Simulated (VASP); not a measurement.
# WC (P-6m2) in VASP: single point with LDA

Aim: the single point of WC with LDA.

Everything below comes from runs of VASP 6.6.1. Logs are shortened: lines on timing, memory, paths and dates and some standing lists are left out, and cuts for length are marked.

### Step 1. The cell of the first run

The structure is hexagonal, space group P-6m2 (No. 187). The conventional cell has a = 2.885 Å, b = 2.885 Å, c = 2.812 Å, α = 90.00°, β = 90.00°, γ = 120.00°. Within 2.9 Å of W (site symmetry -6m2) lie 6 C at 2.18 Å and 8 W at 2.81 to 2.89 Å. Within 2.9 Å of C (site symmetry -6m2) lie 6 W at 2.18 Å and 8 C at 2.81 to 2.89 Å.

### Step 2. Single point, LDA

Input file INCAR:

```
SYSTEM = WC
PREC     = Accurate       ! precision mode
ENCUT    = 1300           ! plane-wave cutoff, eV
EDIFF    = 1E-6           ! SCF threshold, eV
ISMEAR   = -1             ! smearing method
SIGMA    = 0.15           ! smearing width, eV
LREAL    = .False.        ! projectors in reciprocal space
LASPH    = .True.         ! aspherical terms in the spheres
NELM     = 120            ! most SCF steps
ALGO     = Normal         ! electronic algorithm
ISIF     = 2              ! what is computed and relaxed
LWAVE    = .False.        ! write WAVECAR
LCHARG   = .True.         ! write CHGCAR
LELF     = .True.         ! ELF
LVHAR    = .True.       
NBANDS   = 16             ! bands
GGA_COMPAT= .False.
```

Input file KPOINTS:

```
regular mesh
0
Gamma
  24 24 20
  0 0 0
```

Input file POSCAR:

```
WC
1.0
    2.8850311337      0.0000000000      0.0000000000
   -1.4425155668      2.4985102525      0.0000000000
    0.0000000000      0.0000000000      2.8115331663
W C
1 1
Direct
    0.0000000000      0.0000000000      0.0000000000
    0.6666666667      0.3333333333      0.5000000000
```

Potentials or basis: VASP PAW LDA potentials, release 64 (W_sv, C_h).

The run is started by

```
$ cat potpaw_LDA.64/W_sv/POTCAR potpaw_LDA.64/C_h/POTCAR > POTCAR
$ mpirun -np 1 vasp_std > vasp.out
```

OUTCAR:

```text
SYSTEM = WC
   PREC = Accurate
   ENCUT = 1300
   EDIFF = 1E-6
   ISMEAR = -1
   LREAL = .False.
   LASPH = .True.
   NELM = 120
   ISIF = 2

 ion  position               nearest neighbor table
   1  0.000  0.000  0.000-   2 2.18   2 2.18   2 2.18   2 2.18   2 2.18   2 2.18
   2  0.667  0.333  0.500-   1 2.18   1 2.18   1 2.18   1 2.18   1 2.18   1 2.18

  LATTYP: Found a hexagonal cell.
 ALAT       =     2.8850311337
 C/A-ratio  =     0.9745243763

  Lattice vectors:

 A1 = (   2.8850311337,   0.0000000000,   0.0000000000)
 A2 = (  -1.4425155668,   2.4985102525,   0.0000000000)
 A3 = (   0.0000000000,   0.0000000000,   2.8115331663)

Analysis of symmetry for initial positions (statically):
=====================================================================
 Subroutine PRICEL returns:
 Original cell was already a primitive cell.

 Routine SETGRP: Setting up the symmetry group for a
 hexagonal supercell.

 Subroutine GETGRP returns: Found 12 space group operations
 (whereof 12 operations were pure point group operations)
 out of a pool of 24 trial point group operations.

The static configuration has the point symmetry D_3h.

Analysis of symmetry for dynamics (positions and initial velocities):
=====================================================================
 Subroutine PRICEL returns:
 Original cell was already a primitive cell.

 Routine SETGRP: Setting up the symmetry group for a
 hexagonal supercell.

 Subroutine GETGRP returns: Found 12 space group operations
 (whereof 12 operations were pure point group operations)
 out of a pool of 24 trial point group operations.

The dynamic configuration has the point symmetry D_3h.

 Subroutine INISYM returns: Found 12 space group operations
 (whereof 12 operations are pure point group operations),
 and found     1 'primitive' translations

----------------------------------------------------------------------------------------

                                     Primitive cell

  volume of cell :      20.2663

  direct lattice vectors                    reciprocal lattice vectors
     2.885031134  0.000000000  0.000000000     0.346616710  0.200119251  0.000000000
    -1.442515567  2.498510253  0.000000000     0.000000000  0.400238502  0.000000000
     0.000000000  0.000000000  2.811533166     0.000000000  0.000000000  0.355677824

  length of vectors
     2.885031134  2.885031134  2.811533166     0.400238502  0.400238502  0.355677824

  position of ions in fractional coordinates (direct lattice)
     0.000000000  0.000000000  0.000000000
     0.666666667  0.333333333  0.500000000

  ion indices of the primitive-cell ions
   primitive index   ion index
                 1           1
                 2           2

----------------------------------------------------------------------------------------

 KPOINTS: regular mesh

Automatic generation of k-mesh.
 Grid dimensions read from file:
 generate k-points for:   24   24   20

 Generating k-lattice:

  Cartesian coordinates                     Fractional coordinates (reciprocal lattice)
     0.014442363  0.008338302  0.000000000     0.041666667  0.000000000  0.000000000
     0.000000000  0.016676604  0.000000000     0.000000000  0.041666667  0.000000000
     0.000000000  0.000000000  0.017783891     0.000000000  0.000000000  0.050000000

  Length of vectors
     0.016676604  0.016676604  0.017783891

  Shift w.r.t. Gamma in fractional coordinates (k-lattice)
     0.000000000  0.000000000  0.000000000

 Subroutine IBZKPT returns following result:
 ===========================================

 Found    671 irreducible k-points:

 Following reciprocal coordinates:
            Coordinates               Weight
  0.000000  0.000000  0.000000      1.000000
  0.041667 -0.000000  0.000000      6.000000
  0.083333  0.000000  0.000000      6.000000
  0.125000 -0.000000  0.000000      6.000000
  0.166667 -0.000000  0.000000      6.000000
  0.208333  0.000000  0.000000      6.000000
[... 16 lines left out ...]
  0.416667  0.041667  0.000000     12.000000
  0.458333  0.041667  0.000000     12.000000
 [... further k-points ...]
   k-points           NKPTS =    671   k-points in BZ     NKDIM =    671   number of bands    NBANDS=     16
   number of dos      NEDOS =    301   number of ions     NIONS =      2
   total plane-waves  NPLWV =  46656
   dimension x,y,z NGX =    36 NGY =   36 NGZ =   36
   dimension x,y,z NGXF=    72 NGYF=   72 NGZF=   72
   ions per type =               1   1
   NGX,Y,Z   is equivalent  to a cutoff of  20.74, 20.74, 21.29 a.u.
   NGXF,Y,Z  is equivalent  to a cutoff of  41.49, 41.49, 42.57 a.u.
 SYSTEM =  WC
   PREC   = accura    normal or accurate (medium, high low for compatibility)
   ISTART =      0    job   : 0-new  1-cont  2-samecut
   ICHARG =      2    charge: 1-file 2-atom 10-const
   ISPIN  =      1    spin polarized calculation?
   LNONCOLLINEAR =      F non collinear calculations
   LSORBIT =      F    spin-orbit coupling
   LASPH  =      T    aspherical Exc in radial PAW
   ENCUT  = 1300.0 eV  95.55 Ry    9.77 a.u.   8.48  8.48  8.27*2*pi/ulx,y,z
   NELM   =    120;   NELMIN=  2; NELMDL= -5     # of ELM steps
   EDIFF  = 0.1E-05   stopping-criterion for ELM
   LREAL  =      F    real-space projection
   EDIFFG = 0.1E-04   stopping-criterion for IOM
   NSW    =      0    number of steps for IOM
   IBRION =     -1    ionic relax: 0-MD 1-quasi-New 2-CG
   NFREE  =      0    steps in history (QN), initial steepest desc. (CG)
   ISIF   =      2    stress and relaxation
   ISYM   =      2    0-nonsym 1-usesym 2-fastsym
   POTIM  = 0.5000    time-step for ionic-motion
   TEBEG  =    0.0;   TEEND  =   0.0 temperature during run
   PSTRESS=    0.0 pullay stress
   NELECT =      18.0000    total number of electrons
   NUPDOWN=      -1.0000    fix difference up-down
   EMIN   =  10.00;   EMAX   =-10.00  energy-range for DOS
   EFERMI =   0.00;   METHOD = LEGACY
   ISMEAR =    -1;   SIGMA  =   0.15  broadening in eV -4-tet -1-fermi 0-gaus
   EFERMI_NEDOS =   21; number of points for ismear=-14 and -15
   IALGO  =     38    algorithm
   IMIX   =      4    mixing-type and parameters
     AMIX     =   0.40;   BMIX     =  1.00
     AMIX_MAG =   1.60;   BMIX_MAG =  1.00
  volume/ion in A,a.u.               =      10.13        68.38
  Fermi-wavevector in a.u.,A,eV,Ry     =   1.573647  2.973762 33.693000  2.476366
  Thomas-Fermi vector in A             =   2.674900
   LORBIT       =      0    0 simple, 1 ext, 2 COOP (PROOUT), +10 PAW based schemes
   GGA     = CA    functional components
   LHFCALC =     F    Hartree Fock is set to
   AEXX    =    0.0000 exact exchange contribution
   IVDW    =     0    specifies the selected vdW correction
   LEPSILON=     F    determine dielectric tensor
   LRPA    =     F    only Hartree local field effects (RPA)
 non-spin polarized calculation
  energy-cutoff  :     1300.00
  volume of cell :       20.27
 maximum number of plane-waves:      2212
 NGX is ok and might be reduce to    36

 number of electron      18.0000000 magnetization

 Free energy of the ion-electron system (eV)
  ---------------------------------------------------
  ext. energy  EPLUGINS =         0.00000000
  ---------------------------------------------------
  free energy    TOTEN  =       -24.71826360 eV

  energy without entropy =      -24.69429304  energy(sigma->0) =      -24.70627832

 E-fermi :  11.6933     XC(G=0): -14.1505

 val. band max:       11.6516640696   @ k =   0.1250  -0.0000   0.3500
 cond. band min:      11.7058511006   @ k =   0.3333   0.2917   0.0500
 fundamental gap:      0.0541870310
 Fermi energy:        11.6932619816

 k-point     1 :       0.0000    0.0000    0.0000
  band No.  band energies     occupation
      1     -61.8346      2.00000
      2     -26.0767      2.00000
      3     -25.9655      2.00000
      4     -25.9655      2.00000
      5      -2.8082      2.00000
      6       7.1953      2.00000
[... 8 lines left out ...]
     15      26.3028      0.00000
     16      28.6316      0.00000

 k-point     2 :       0.0417   -0.0000    0.0000
  band No.  band energies     occupation
      1     -61.8334      2.00000
      2     -26.0746      2.00000
      3     -25.9818      2.00000
      4     -25.9692      2.00000
      5      -2.7603      2.00000
      6       7.2146      2.00000
[... 8 lines left out ...]
     15      26.1712      0.00000
     16      28.7306      0.00000

 k-point     3 :       0.0833    0.0000    0.0000
  band No.  band energies     occupation
      1     -61.8301      2.00000
      2     -26.0685      2.00000
      3     -26.0294      2.00000
      4     -25.9799      2.00000
      5      -2.6188      2.00000
      6       7.2417      2.00000
[... 8 lines left out ...]
     15      25.9033      0.00000
     16      29.0210      0.00000

 k-point     4 :       0.1250   -0.0000    0.0000
  band No.  band energies     occupation
      1     -61.8248      2.00000
      2     -26.1044      2.00000
      3     -26.0587      2.00000
      4     -25.9969      2.00000
      5      -2.3902      2.00000
      6       7.1471      2.00000
[... 8 lines left out ...]
     15      25.6621      0.00000
     16      29.4840      0.00000

 k-point     5 :       0.1667   -0.0000    0.0000
  band No.  band energies     occupation
      1     -61.8179      2.00000
      2     -26.2009      2.00000
      3     -26.0459      2.00000
      4     -26.0190      2.00000
      5      -2.0851      2.00000
      6       6.8425      2.00000
[... 8 lines left out ...]
     15      25.5355      0.00000
     16      30.0914      0.00000

 k-point     6 :       0.2083    0.0000    0.0000
  band No.  band energies     occupation
      1     -61.8098      2.00000
      2     -26.3116      2.00000
      3     -26.0445      2.00000
      4     -26.0310      2.00000
      5      -1.7174      2.00000
      6       6.4415      2.00000
[... 8 lines left out ...]
     15      25.5884      0.00000
     16      30.2881      0.00000

 k-point     7 :       0.2500   -0.0000    0.0000
  band No.  band energies     occupation
      1     -61.8011      2.00000
      2     -26.4285      2.00000
      3     -26.0719      2.00000
      4     -26.0149      2.00000
      5      -1.3044      2.00000
      6       6.0265      2.00000
[... 8 lines left out ...]
     15      25.8773      0.00000
     16      30.1933      0.00000

 k-point     8 :       0.2917    0.0000    0.0000
  band No.  band energies     occupation
      1     -61.7925      2.00000
      2     -26.5435      2.00000
      3     -26.0990      2.00000
      4     -25.9988      2.00000
      5      -0.8667      2.00000
      6       5.6348      2.00000
[... 8 lines left out ...]
     15      26.3876      0.00000
     16      29.5438      0.00000

 k-point     9 :       0.3333   -0.0000    0.0000
  band No.  band energies     occupation
      1     -61.7844      2.00000
      2     -26.6491      2.00000
      3     -26.1242      2.00000
      4     -25.9838      2.00000
      5      -0.4293      2.00000
      6       5.2868      2.00000
[... 8 lines left out ...]
     15      26.8469      0.00000
     16      28.6649      0.00000
[... 172 lines left out ...]
 k-point    19 :       0.2500    0.0417    0.0000
  band No.  band energies     occupation
      1     -61.7962      2.00000
      2     -26.4889      2.00000
      3     -26.0924      2.00000
      4     -26.0058      2.00000
      5      -1.0580      2.00000
      6       5.8147      2.00000
[... 8 lines left out ...]
     15      26.1313      0.00000
     16      29.9735      0.00000

 k-point    20 :       0.2917    0.0417    0.0000
  band No.  band energies     occupation
      1     -61.7878      2.00000
      2     -26.5980      2.00000
      3     -26.1198      2.00000
      4     -25.9903      2.00000
      5      -0.6177      2.00000
      6       5.4492      2.00000
[... 8 lines left out ...]
     15      26.6854      0.00000
     16      29.0205      0.00000

 k-point    21 :       0.3333    0.0417    0.0000
  band No.  band energies     occupation
      1     -61.7803      2.00000
      2     -26.6945      2.00000
      3     -26.1442      2.00000
      4     -25.9763      2.00000
      5      -0.1919      2.00000
      6       5.1337      2.00000
[... 8 lines left out ...]
     15      26.8285      0.00000
     16      28.5109      0.00000

 k-point    22 :       0.3750    0.0417    0.0000
  band No.  band energies     occupation
      1     -61.7742      2.00000
      2     -26.7723      2.00000
      3     -26.1640      2.00000
      4     -25.9648      2.00000
      5       0.1856      2.00000
      6       4.8800      2.00000
[... 8 lines left out ...]
     15      26.1078      0.00000
     16      28.9649      0.00000

 k-point    23 :       0.4167    0.0417    0.0000
  band No.  band energies     occupation
      1     -61.7698      2.00000
      2     -26.8268      2.00000
      3     -26.1780      2.00000
      4     -25.9567      2.00000
      5       0.4743      2.00000
      6       4.6994      2.00000
[... 8 lines left out ...]
     15      25.3549      0.00000
     16      29.5590      0.00000

 k-point    24 :       0.4583    0.0417    0.0000
  band No.  band energies     occupation
      1     -61.7675      2.00000
      2     -26.8549      2.00000
      3     -26.1852      2.00000
      4     -25.9525      2.00000
      5       0.6329      2.00000
      6       4.6043      2.00000
[... 8 lines left out ...]
     15      24.9269      0.00000
     16      29.9192      0.00000

 [... further k-points ...]
[... 5 lines left out ...]
  --------------------------------------------------------------------------------------
  -------------------------------------------------------------------------------------
  Total        0.2983199      0.2983199      0.3511136      0.0000000      0.0000000      0.0000000
  in kB       23.5840281     23.5840281     27.7576950      0.0000000      0.0000000      0.0000000
  external PRESSURE =      24.9752504 kB  Pullay stress =       0.0000000 kB

 VOLUME and BASIS-vectors are now :
 -----------------------------------------------------------------------------
  energy-cutoff  :     1300.00
  volume of cell :       20.27
      direct lattice vectors                 reciprocal lattice vectors
     2.885031134  0.000000000  0.000000000     0.346616710  0.200119251  0.000000000
    -1.442515567  2.498510253  0.000000000     0.000000000  0.400238502  0.000000000
     0.000000000  0.000000000  2.811533166     0.000000000  0.000000000  0.355677824

 POSITION                                       TOTAL-FORCE (eV/Angst)
 -----------------------------------------------------------------------------------
      0.00000      0.00000      0.00000         0.000000      0.000000      0.000000
      1.44252      0.83284      1.40577        -0.000000      0.000000      0.000000
 -----------------------------------------------------------------------------------
    total drift:                               -0.000000      0.000000      0.000000

  FREE ENERGIE OF THE ION-ELECTRON SYSTEM (eV)
  ---------------------------------------------------
  free  energy   TOTEN  =       -24.7182636027 eV

  energy  without entropy=      -24.6942930389  energy(sigma->0) =      -24.70627832
```

Wall time 7.9 min (1 thread of Intel Xeon Platinum 8488C (Sapphire Rapids), shared host); peak memory 0.87 GiB.

What came out:

```
Free energy            : -24.7183 eV
Pressure               : 2.5 GPa
Band gap on the k mesh : zero (bands 9 and 10 overlap by 1.30 eV)
```

Stress tensor (GPa, compression positive):
```
2.36 0.00 0.00
0.00 2.36 0.00
0.00 0.00 2.78
```

Caveat: spin-orbit coupling is left out, which moves the levels of the heavy elements.

The gap in the log of VASP goes by the Fermi energy; the results here count the filled bands.